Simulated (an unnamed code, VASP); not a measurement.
# One calculation of Al3InSb4, two programs

File POSCAR:

```
Al3InSb4
1.0
    0.0000000000     -3.1485435300     -3.1485435300
    3.1485435300      6.2970870600     -3.1485435300
    6.2970870600     -3.1485435300      3.1485435300
In Al Sb
1 3 4
Direct
    0.7500000000      0.5000000000      0.2500000000
    0.5000000000      0.0000000000      0.5000000000
    0.2500000000      0.5000000000      0.7500000000
    0.0000000000      0.0000000000      0.0000000000
    0.8125000000      0.6250000000      0.9375000000
    0.5625000000      0.1250000000      0.1875000000
    0.3125000000      0.6250000000      0.4375000000
    0.0625000000      0.1250000000      0.6875000000
```

Contents of INCAR.step1:

```
SYSTEM = Al3InSb4
PREC = Accurate
ENCUT = 550
ISMEAR = 0
SIGMA = 0.1
LREAL = .FALSE.
LASPH = .TRUE.
NELM = 120
NBANDS = 31
GGA = PE
ALGO = Normal
EDIFF = 1E-5
LWAVE = .TRUE.
LCHARG = .FALSE.
GGA_COMPAT = .FALSE.
```

File INCAR.step2:

```
SYSTEM = Al3InSb4
PREC = Accurate
ENCUT = 550
EDIFF = 1E-6
ISMEAR = 0
SIGMA = 0.1
LREAL = .FALSE.
LASPH = .TRUE.
NELM = 120
ALGO = Normal
ISIF = 2
LWAVE = .FALSE.
LCHARG = .FALSE.
METAGGA = R2SCAN
LMIXTAU = .TRUE.
NBANDS = 31
ISTART = 1
GGA_COMPAT = .FALSE.
```

The input KPOINTS:

```
regular mesh
0
G
  4 4 4
  0 0 0
```

Input for the unnamed code:

```yaml
crystal:
  lattice:
    - [0.0, -3.14854353, -3.14854353]
    - [3.14854353, 6.29708706, -3.14854353]
    - [6.29708706, -3.14854353, 3.14854353]
  atoms:
    - { symbol: In, position: [0.75, 0.5, 0.25] }
    - { symbol: Al, position: [0.5, 0.0, 0.5] }
    - { symbol: Al, position: [0.25, 0.5, 0.75] }
    - { symbol: Al, position: [0.0, 0.0, 0.0] }
    - { symbol: Sb, position: [0.8125, 0.625, 0.9375] }
    - { symbol: Sb, position: [0.5625, 0.125, 0.1875] }
    - { symbol: Sb, position: [0.3125, 0.625, 0.4375] }
    - { symbol: Sb, position: [0.0625, 0.125, 0.6875] }
basis:
  ecutwfc: 500
kpoints:
  mp_grid: { grid: [4, 4, 4] }
hamiltonian:
  xc: r2scan
  pseudopotentials: { kind: paw }
scf:
  occupations: { method: gaussian, width: 0.1 }
output:
  forces: true
  stress: true
  eigenvalues: true
```

Alike in both runs: task single point; functional r2SCAN; k mesh 4 × 4 × 4; occupations gaussian, width 0.1 eV; no spin polarisation.

|  | VASP | unnamed code |
| --- | --- | --- |
| version | VASP 6.6.1 | unnamed code |
| potentials or method | VASP PAW PBE potentials, release 64 (In_d, Al, Sb) | scalar-relativistic, plane waves, PAW |
| plane-wave cutoff (eV) | 550 | 500 |
| valence electrons in the cell | 42 | 82 |

The unnamed code gave:

- gap on the k mesh at the Fermi level (eV): 1.33
- least direct gap on the mesh (eV): 1.33
- pressure (GPa): -0.4
- traceless stress, the component that is largest in VASP (GPa): 0.22
- rms of the force components (eV/Å): 0.380

Question: Estimate VASP's values.

Answer: gap on the k mesh at the Fermi level (eV): 1.33; least direct gap on the mesh (eV): 1.33; pressure (GPa): -0.3; traceless stress, the component that is largest in VASP (GPa): 0.22; rms of the force components (eV/Å): 0.379.

VASP's potentials were made for PBE, not for r2SCAN. Atom by atom the forces differ by 0.002 eV/Å (rms over components). VASP's potentials hold 42 valence electrons a cell and the unnamed code's 82, so a difference there can come from the potentials and not from the codes.

Neither program's run includes spin-orbit coupling.

Time and hardware:

- unnamed code: 29 s of wall time on 4 threads of an Intel Xeon at 2.5 GHz (Skylake/Cascade Lake), started by `dft run input.yaml --threads 4 --pin off --max-ram 10240MiB --backend cpu --events-out ev --progress --plain --runs-dir out`.

Each run was timed once on a host shared with other jobs, which can slow it. A time includes anything else that the run computed. The unnamed code was a development build. These times show the scale of the cost.
